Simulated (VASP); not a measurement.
## RaSi2: single point with PBE

Crystal: RaSi2.

```
Ra Si
1.0
     4.34714    0.00000    0.00000
    -2.17357    3.76473    0.00000
     0.00000    0.00000    5.34379
Ra Si
1 2
Cartesian
  0.0000 0.0000 0.0000
  0.0000 2.5098 2.6719
  2.1736 1.2549 2.6719
```

```json
{
 "Program": "VASP 6.6.1",
 "Task": "single point",
 "Functional": "PBE",
 "Potentials or basis": "VASP PAW PBE potentials, release 64 (Ra_sv, Si)",
 "Cutoff": "500 eV",
 "k mesh": "4 × 4 × 4",
 "Occupations": "gaussian, width 0.05 eV",
 "Spin": "no spin polarisation",
 "Dipole correction": "no",
 "Further INCAR settings": "ALGO = Normal; EDIFF = 1e-06; NBANDS = 16"
}
```

```
Pressure               : -3.2 GPa
Band gap on the k mesh : zero (bands 9 and 10 overlap by 0.68 eV)
```

Stress tensor (GPa, compression positive):
```
-3.32  0.00  0.00
 0.00 -3.32  0.00
 0.00  0.00 -3.08
```

Levels at points of the mesh, in eV from the Fermi level:
```tsv
k point	band 5	band 6	band 7	band 8	band 9	band 10	band 11	band 12	band 13	band 14
(0.00, 0.00, 0.00)	-10.07	-1.80	-1.80	-1.69	-1.34	-0.44	2.02	2.02	4.02	4.08
(0.50, 0.00, 0.00)	-7.96	-6.98	-2.56	-2.01	-0.84	0.54	1.70	3.18	4.10	6.01
(0.00, 0.00, 0.50)	-8.88	-3.82	-1.66	-1.66	-1.16	1.19	1.19	2.17	2.72	2.72
(0.50, 0.00, 0.50)	-8.46	-6.45	-2.91	-1.45	-0.82	0.27	3.41	3.99	5.33	5.75
```

Run time: 35 s on 1 thread of Intel Xeon 8259CL, on a shared host, peak memory 0.2 GiB.

Caveat: the k points lie up to 0.42 Å⁻¹ apart, too coarse for converged energies and pressures of a metal; spin-orbit coupling is left out, which moves the levels of the heavy elements.
